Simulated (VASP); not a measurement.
# Au (Im-3m) in VASP: further runs

The runs below take Au through relaxation of cell and atoms, single point, with r2SCAN.

All numbers are computed with VASP 6.6.1; they aren't measurements. Logs are shortened: lines on timing, memory, paths and dates and some standing lists are left out, and cuts for length are marked.

### 1 The cell of the first run

It takes space group Im-3m (No. 229, cubic). The conventional cell has a = 3.315 Å, b = 3.315 Å, c = 3.315 Å, α = 90.00°, β = 90.00°, γ = 90.00°. Within 3.8 Å of Au (site symmetry m-3m) lie 14 Au at 2.87 to 3.31 Å.

This isn't the form of Au at room conditions, which is fcc.

### 2 Relaxation of cell and atoms, r2SCAN, target pressure 60 GPa, at which the enthalpy is minimised

The input, POSCAR:

```
Au
1.0
   -1.6572690000      1.6572690000      1.6572690000
    1.6572690000     -1.6572690000      1.6572690000
    1.6572690000      1.6572690000     -1.6572690000
Au
1
Direct
    0.0000000000      0.0000000000      0.0000000000
```

The input, INCAR.step1:

```
SYSTEM = Au
ALGO = Normal
EDIFF = 1E-5
EDIFFG = -0.005
ENCUT = 550
GGA = PE
GGA_COMPAT = .FALSE.
IBRION = 2
ISIF = 3
ISMEAR = -1
LASPH = .TRUE.
LCHARG = .FALSE.
LREAL = .FALSE.
LWAVE = .TRUE.
NELM = 120
NELMIN = 4
NSW = 100
PREC = Accurate
SIGMA = 0.1
```

The input, INCAR.step2:

```
SYSTEM = Au
ALGO = Normal
EDIFF = 1E-7
EDIFFG = -0.03
ENCUT = 550
GGA_COMPAT = .FALSE.
IBRION = 2
ISIF = 3
ISMEAR = -1
ISTART = 1
LASPH = .TRUE.
LCHARG = .FALSE.
LMIXTAU = .TRUE.
LREAL = .FALSE.
LWAVE = .FALSE.
METAGGA = R2SCAN
NELM = 120
NELMIN = 4
NSW = 50
PREC = Accurate
PSTRESS = 600.0
SIGMA = 0.1
```

The input, KPOINTS:

```
k-points
0
G
  9 9 9
  0 0 0
```

Potentials or basis: VASP PAW PBE potentials, release 64 (Au).

Run with:

```sh
$ cat potpaw_PBE.64/Au/POTCAR > POTCAR
$ cp INCAR.step1 INCAR
$ mpirun -np 1 vasp_std > vasp.out
$ cp INCAR.step2 INCAR
$ mpirun -np 1 vasp_std > vasp.out
```

OUTCAR:

```text
SYSTEM = Au
   EDIFF = 1E-7
   EDIFFG = -0.03
   ENCUT = 550
   IBRION = 2
   ISIF = 3
   ISMEAR = -1
   ISTART = 1
   LASPH = .TRUE.
   LREAL = .FALSE.
   METAGGA = R2SCAN
   NELM = 120
   NELMIN = 4
   NSW = 50
   PREC = Accurate
   PSTRESS = 600.0

 ion  position               nearest neighbor table
   1  0.000  0.000  0.000-

  LATTYP: Found a body centered cubic cell.
 ALAT       =     3.3145380000

  Lattice vectors:

 A1 = (  -1.6572690000,   1.6572690000,   1.6572690000)
 A2 = (   1.6572690000,  -1.6572690000,   1.6572690000)
 A3 = (   1.6572690000,   1.6572690000,  -1.6572690000)

Analysis of symmetry for initial positions (statically):
=====================================================================
 Subroutine PRICEL returns:
 Original cell was already a primitive cell.

 Routine SETGRP: Setting up the symmetry group for a
 body centered cubic supercell.

 Subroutine GETGRP returns: Found 48 space group operations
 (whereof 48 operations were pure point group operations)
 out of a pool of 48 trial point group operations.

The static configuration has the point symmetry O_h .

Analysis of symmetry for dynamics (positions and initial velocities):
=====================================================================
 Subroutine PRICEL returns:
 Original cell was already a primitive cell.

 Routine SETGRP: Setting up the symmetry group for a
 body centered cubic supercell.

 Subroutine GETGRP returns: Found 48 space group operations
 (whereof 48 operations were pure point group operations)
 out of a pool of 48 trial point group operations.

The dynamic configuration has the point symmetry O_h .

 Subroutine INISYM returns: Found 48 space group operations
 (whereof 48 operations are pure point group operations),
 and found     1 'primitive' translations

----------------------------------------------------------------------------------------

                                     Primitive cell

  volume of cell :      18.2070

  direct lattice vectors                    reciprocal lattice vectors
    -1.657269000  1.657269000  1.657269000     0.000000000  0.301701172  0.301701172
     1.657269000 -1.657269000  1.657269000     0.301701172  0.000000000  0.301701172
     1.657269000  1.657269000 -1.657269000     0.301701172  0.301701172  0.000000000

  length of vectors
     2.870474110  2.870474110  2.870474110     0.426669890  0.426669890  0.426669890

  position of ions in fractional coordinates (direct lattice)
     0.000000000  0.000000000  0.000000000

  ion indices of the primitive-cell ions
   primitive index   ion index
                 1           1

----------------------------------------------------------------------------------------

 KPOINTS: k-points

Automatic generation of k-mesh.
 Grid dimensions read from file:
 generate k-points for:    9    9    9

 Generating k-lattice:

  Cartesian coordinates                     Fractional coordinates (reciprocal lattice)
     0.000000000  0.033522352  0.033522352     0.111111111  0.000000000  0.000000000
     0.033522352  0.000000000  0.033522352     0.000000000  0.111111111  0.000000000
     0.033522352  0.033522352  0.000000000     0.000000000  0.000000000  0.111111111

  Length of vectors
     0.047407766  0.047407766  0.047407766

  Shift w.r.t. Gamma in fractional coordinates (k-lattice)
     0.000000000  0.000000000  0.000000000

 Subroutine IBZKPT returns following result:
 ===========================================

 Found     35 irreducible k-points:

 Following reciprocal coordinates:
            Coordinates               Weight
  0.000000  0.000000  0.000000      1.000000
  0.111111  0.000000  0.000000     12.000000
  0.222222  0.000000  0.000000     12.000000
  0.333333  0.000000  0.000000     12.000000
  0.444444  0.000000  0.000000     12.000000
  0.111111  0.111111  0.000000     24.000000
[... 16 lines left out ...]
 -0.333333  0.444444  0.111111     48.000000
 -0.444444 -0.444444  0.111111     24.000000
 [... further k-points ...]
   k-points           NKPTS =     35   k-points in BZ     NKDIM =     35   number of bands    NBANDS=      9
   number of dos      NEDOS =    301   number of ions     NIONS =      1
   total plane-waves  NPLWV =  13824
   dimension x,y,z NGX =    24 NGY =   24 NGZ =   24
   dimension x,y,z NGXF=    48 NGYF=   48 NGZF=   48
   ions per type =               1
   NGX,Y,Z   is equivalent  to a cutoff of  13.90, 13.90, 13.90 a.u.
   NGXF,Y,Z  is equivalent  to a cutoff of  27.80, 27.80, 27.80 a.u.
 SYSTEM =  Au
   PREC   = accura    normal or accurate (medium, high low for compatibility)
   ISTART =      1    job   : 0-new  1-cont  2-samecut
   ICHARG =      0    charge: 1-file 2-atom 10-const
   ISPIN  =      1    spin polarized calculation?
   LNONCOLLINEAR =      F non collinear calculations
   LSORBIT =      F    spin-orbit coupling
   LASPH  =      T    aspherical Exc in radial PAW
   ENCUT  =  550.0 eV  40.42 Ry    6.36 a.u.   5.49  5.49  5.49*2*pi/ulx,y,z
   NELM   =    120;   NELMIN=  4; NELMDL=  0     # of ELM steps
   EDIFF  = 0.1E-06   stopping-criterion for ELM
   LREAL  =      F    real-space projection
   EDIFFG = -.3E-01   stopping-criterion for IOM
   NSW    =     50    number of steps for IOM
   IBRION =      2    ionic relax: 0-MD 1-quasi-New 2-CG
   NFREE  =      1    steps in history (QN), initial steepest desc. (CG)
   ISIF   =      3    stress and relaxation
   ISYM   =      2    0-nonsym 1-usesym 2-fastsym
   POTIM  = 0.5000    time-step for ionic-motion
   TEBEG  =    0.0;   TEEND  =   0.0 temperature during run
   PSTRESS=  600.0 pullay stress
   NELECT =      11.0000    total number of electrons
   NUPDOWN=      -1.0000    fix difference up-down
   EMIN   =  10.00;   EMAX   =-10.00  energy-range for DOS
   EFERMI =   0.00;   METHOD = LEGACY
   ISMEAR =    -1;   SIGMA  =   0.10  broadening in eV -4-tet -1-fermi 0-gaus
   EFERMI_NEDOS =   21; number of points for ismear=-14 and -15
   IALGO  =     38    algorithm
   IMIX   =      4    mixing-type and parameters
     AMIX     =   0.40;   BMIX     =  1.00
     AMIX_MAG =   1.60;   BMIX_MAG =  1.00
  volume/ion in A,a.u.               =      18.21       122.87
  Fermi-wavevector in a.u.,A,eV,Ry     =   1.383968  2.615320 26.060157  1.915367
  Thomas-Fermi vector in A             =   2.508516
   LORBIT       =      0    0 simple, 1 ext, 2 COOP (PROOUT), +10 PAW based schemes
   METAGGA = R2SCAN    functional components
   LHFCALC =     F    Hartree Fock is set to
   AEXX    =    0.0000 exact exchange contribution
   IVDW    =     0    specifies the selected vdW correction
   LEPSILON=     F    determine dielectric tensor
   LRPA    =     F    only Hartree local field effects (RPA)
 conjugate gradient relaxation of ions
 non-spin polarized calculation
  energy-cutoff  :      550.00
  volume of cell :       18.21
 maximum number of plane-waves:       555
 NGX is ok and might be reduce to    24

--------------------------------------- Ionic step        1  -------------------------------------------

 number of electron      10.9999998 magnetization

 Free energy of the ion-electron system (eV)
  ---------------------------------------------------
  ext. energy  EPLUGINS =         0.00000000
  ---------------------------------------------------
  free energy    TOTEN  =       -50.57468857 eV

  energy without entropy =      -50.56296585  energy(sigma->0) =      -50.56882721

------------------------ aborting loop because EDIFF is reached ----------------------------------------

  FORCE on cell =-STRESS in cart. coord.  units (eV):
  Direction    XX          YY          ZZ          XY          YZ          ZX
  --------------------------------------------------------------------------------------
  -------------------------------------------------------------------------------------
  Total       -0.4406429     -0.4406429     -0.4406429      0.0000000      0.0000000      0.0000000
  in kB      -38.7755826    -38.7755826    -38.7755826      0.0000000      0.0000000      0.0000000
  external PRESSURE =    -638.7755826 kB  Pullay stress =     600.0000000 kB
[... 96 lines left out ...]
  enthalpy is  TOTEN    =       -44.1011613641 eV   P V=        6.4749465011

--------------------------------------- Ionic step        4  -------------------------------------------

 number of electron      11.0000000 magnetization

 E-fermi :   9.6581     XC(G=0): -13.8154

 val. band max:        9.6536758494   @ k =  -0.3333   0.4444   0.1111
 cond. band min:       9.7500149759   @ k =  -0.4444   0.4444   0.1111
 fundamental gap:      0.0963391264
 Fermi energy:         9.6581457493

 k-point     1 :       0.0000    0.0000    0.0000
  band No.  band energies     occupation
      1      -0.5865      2.00000
      2       4.5048      2.00000
      3       4.5048      2.00000
      4       4.5048      2.00000
      5       6.5784      2.00000
      6       6.5784      2.00000
      7      27.2291      0.00000
      8      27.2291      0.00000
      9      27.2291      0.00000
[... 265 lines left out ...]
 k-point    24 :      -0.4444   -0.4444    0.1111
  band No.  band energies     occupation
      1       2.8612      2.00000
      2       4.0094      2.00000
      3       4.7984      2.00000
      4       6.0617      2.00000
      5       7.8024      2.00000
      6      12.4612      0.00000
      7      13.6981      0.00000
      8      20.4749      0.00000
      9      25.5044      0.00000

 [... further k-points ...]
[... 5 lines left out ...]
  --------------------------------------------------------------------------------------
  -------------------------------------------------------------------------------------
  Total        1.2425056      1.2425056      1.2425056     -0.0000000     -0.0000000      0.0000000
  in kB      120.0761926    120.0761926    120.0761926     -0.0000000     -0.0000000      0.0000000
  external PRESSURE =    -479.9238074 kB  Pullay stress =     600.0000000 kB
[... 96 lines left out ...]
  enthalpy is  TOTEN    =       -44.7258785594 eV   P V=        5.3989304165

--------------------------------------- Ionic step        7  -------------------------------------------

 number of electron      10.9999999 magnetization

 Free energy of the ion-electron system (eV)
  ---------------------------------------------------
  ext. energy  EPLUGINS =         0.00000000
  ---------------------------------------------------
  free energy    TOTEN  =       -50.07793407 eV

  energy without entropy =      -50.06497780  energy(sigma->0) =      -50.07145593

 E-fermi :  12.4273     XC(G=0): -14.9117

 val. band max:       12.3411619839   @ k =  -0.4444   0.4444   0.1111
 cond. band min:      12.5101671423   @ k =  -0.3333   0.4444   0.1111
 fundamental gap:      0.1690051583
 Fermi energy:        12.4273431384

 k-point     1 :       0.0000    0.0000    0.0000
  band No.  band energies     occupation
      1       0.3805      2.00000
      2       6.2879      2.00000
      3       6.2879      2.00000
      4       6.2879      2.00000
      5       8.9120      2.00000
      6       8.9120      2.00000
      7      29.8696      0.00000
      8      29.8696      0.00000
      9      29.8696      0.00000
[... 265 lines left out ...]
 k-point    24 :      -0.4444   -0.4444    0.1111
  band No.  band energies     occupation
      1       4.1627      2.00000
      2       5.6061      2.00000
      3       6.5282      2.00000
      4       8.2312      2.00000
      5      10.4977      2.00000
      6      15.3808      0.00000
      7      17.4075      0.00000
      8      24.2146      0.00000
      9      29.0830      0.00000

 [... further k-points ...]
[... 5 lines left out ...]
  --------------------------------------------------------------------------------------
  -------------------------------------------------------------------------------------
  Total        5.3269517      5.3269517      5.3269517     -0.0000000     -0.0000000     -0.0000000
  in kB      597.3930389    597.3930389    597.3930389     -0.0000000     -0.0000000     -0.0000000
  external PRESSURE =      -2.6069611 kB  Pullay stress =     600.0000000 kB
[... 16 lines left out ...]
  FREE ENERGIE OF THE ION-ELECTRON SYSTEM (eV)
  ---------------------------------------------------
  free  energy   TOTEN  =       -50.0779340690 eV

  energy  without entropy=      -50.0649777957  energy(sigma->0) =      -50.07145593

  enthalpy is  TOTEN    =       -44.7277361360 eV   P V=        5.3501979330

 reached required accuracy - stopping structural energy minimisation
```

It took 2.7 min on 1 thread of Intel Xeon 8481C, shared host; peak memory 0.18 GiB.

What came out:

- Free energy: -50.0779 eV
- Relaxed volume: 14.29 Å³/atom
- Relaxed cell: a = 2.648 Å, b = 2.648 Å, c = 2.648 Å, α = 109.47°, β = 109.47°, γ = 109.47°
- Space group after relaxing (to 0.1 Å): Im-3m (No. 229)
- Energy change on relaxing (the run minimises the enthalpy): +496.8 meV/atom
- Ionic steps: 7
- Pressure after relaxing: 59.7 GPa
- Band gap on the k mesh: zero (an odd number of electrons rules out a gap without spin polarisation)

The path:
```
step  energy change (eV)  largest force (eV/Å)  pressure (GPa)  volume (Å³)
   1              0.0000                0.0000           -3.88        18.21
   2             58.4641                0.0000         4600.88         5.00
   3             -0.0014                0.0000            3.87        17.29
   4              0.0329                0.0000           12.01        16.58
   5              0.7601                0.0000           81.04        13.68
   6              0.4499                0.0000           55.77        14.42
   7              0.4968                0.0000           59.74        14.29
```

Final structure:
```xyz
1
Lattice="-1.5286 1.5286 1.5286 1.5286 -1.5286 1.5286 1.5286 1.5286 -1.5286" Properties=species:S:1:pos:R:3 pbc="T T T"
Au    0.0000    0.0000    0.0000
```

Caveat: the cell is relaxed towards a set pressure, so the run minimises the enthalpy, not the energy; the volume moved by over 15 % at a fixed basis, so the end points are rough; the PAW data sets were made with another functional, which shifts forces and pressure a little; spin-orbit coupling is left out, which moves the levels of the heavy elements.

### 3 Single point, r2SCAN

This run uses another cell than the first one, of 14.24 Å³/atom.

The input, POSCAR:

```
Au
1.0
   -1.5267801590      1.5267801590      1.5267801590
    1.5267801590     -1.5267801590      1.5267801590
    1.5267801590      1.5267801590     -1.5267801590
Au
1
Direct
    0.0000000000      0.0000000000      0.0000000000
```

The input, INCAR.step1:

```
SYSTEM = Au
PREC = Accurate
ENCUT = 550
ISMEAR = -1
SIGMA = 0.1
LREAL = .False.
LASPH = .True.
NELM = 120
NBANDS = 12
GGA = PE
ALGO = Normal
EDIFF = 1E-5
LWAVE = .True.
LCHARG = .False.
GGA_COMPAT = .False.
```

The input, INCAR.step2:

```
SYSTEM = Au
PREC = Accurate
ENCUT = 550
EDIFF = 1E-6
ISMEAR = -1
SIGMA = 0.1
LREAL = .False.
LASPH = .True.
NELM = 120
ALGO = Normal
ISIF = 2
LWAVE = .False.
LCHARG = .False.
METAGGA = R2SCAN
LMIXTAU = .True.
NBANDS = 12
ISTART = 1
GGA_COMPAT = .False.
```

The input, KPOINTS:

```
regular mesh
0
Gamma
  9 9 9
  0 0 0
```

Potentials or basis: VASP PAW PBE potentials, release 64 (Au).

Run with:

```sh
$ cat potpaw_PBE.64/Au/POTCAR > POTCAR
$ cp INCAR.step1 INCAR
$ mpirun -np 1 vasp_std > vasp.out
$ cp INCAR.step2 INCAR
$ mpirun -np 1 vasp_std > vasp.out
```

It used 18 s of CPU time on 1 thread of Intel(R) Xeon(R) Processor (Emerald Rapids), with other jobs on the host.

Results (log left out):

```
Free energy            : -50.0582 eV
Pressure               : 61.3 GPa
Band gap on the k mesh : zero (an odd number of electrons rules out a gap without spin polarisation)
```

Levels at points of the mesh, in eV from the Fermi level:
```
           k point  band 4  band 5  band 6  band 7  band 8  band 9
(0.00, 0.00, 0.00)   -6.17   -3.53   -3.53   17.43   17.43   17.43
```

Caveat: the cell stands under pressure; the PAW data sets were made with another functional, which shifts forces and pressure a little; spin-orbit coupling is left out, which moves the levels of the heavy elements.

The gap in the log of VASP goes by the Fermi energy; the results here count the filled bands.